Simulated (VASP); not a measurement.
Write the native input for VASP 6.6.1 that does the following.

- Task: single point
- Functional: PBE
- Potentials or basis: VASP PAW PBE potentials, release 64 (Tb_3, Ge_d, O), 4f in core
- Cutoff: 600 eV
- k mesh: 3 × 3 × 3
- Occupations: gaussian, width 0.15 eV
- Spin: no spin polarisation
- Dipole correction: no
- Mended: yes
- Further INCAR settings: ALGO = Normal; EDIFF = 1e-06; NBANDS = 48

The structure of Tb2GeO lies in POSCAR:

```
Tb2GeO
1.0
   -3.7327670663      3.7327670663      2.9555098654
    3.7327670663     -3.7327670663      2.9555098654
    3.7327670663      3.7327670663     -2.9555098654
Tb Ge O
4 2 2
Direct
    0.7694663170      0.2694663170      0.8121984738
    0.4572678432      0.9572678432      0.1878015262
    0.2694663170      0.4572678432      0.5000000000
    0.9572678432      0.7694663170      0.5000000000
   -0.1348572976     -0.1348572976      0.0000000000
    0.3651427024      0.3651427024      0.0000000000
    0.8631115374      0.3631115374      0.5000000000
    0.3631115374      0.8631115374      0.5000000000
```

The cell was built from a structure type or drawn by symmetry, and may not be a known phase.

One way to write it, as run:

INCAR

```
PREC = Accurate
ENCUT = 600
EDIFF = 1E-6
ISMEAR = 0
SIGMA = 0.15
LREAL = F
LASPH = T
NELM = 200
ALGO = Normal
ISIF = 2
LWAVE = F
LCHARG = T
GGA = PE
LELF = T
LVHAR = T
NBANDS = 48
GGA_COMPAT = F
LMAXMIX = 6
```

KPOINTS

```
regular mesh
0
Gamma
  3 3 3
```

Potentials or basis: VASP PAW PBE potentials, release 64 (Tb_3, Ge_d, O), 4f in core.

Run with:

```sh
$ cat potpaw_PBE.64/Tb_3/POTCAR potpaw_PBE.64/Ge_d/POTCAR potpaw_PBE.64/O/POTCAR > POTCAR
$ mpirun -np 1 vasp_std > vasp.out
```

Results of the run:

```yaml
Pressure: 1.5 GPa
Largest_force: 0.119 eV/Å
Band_gap_on_the_k_mesh: zero (bands 38 and 39 overlap by 0.24 eV)
```

Caveat: the k points lie up to 0.45 Å⁻¹ apart; spin-orbit coupling is left out, which moves the levels of the heavy elements; the 4f electrons are frozen in the core, so they carry no moment and show no levels; the run has no spin polarisation.

It took 53 s on 1 thread of Intel(R) Xeon(R) 6975P-C (Granite Rapids), on a shared host, peak memory 0.34 GiB.
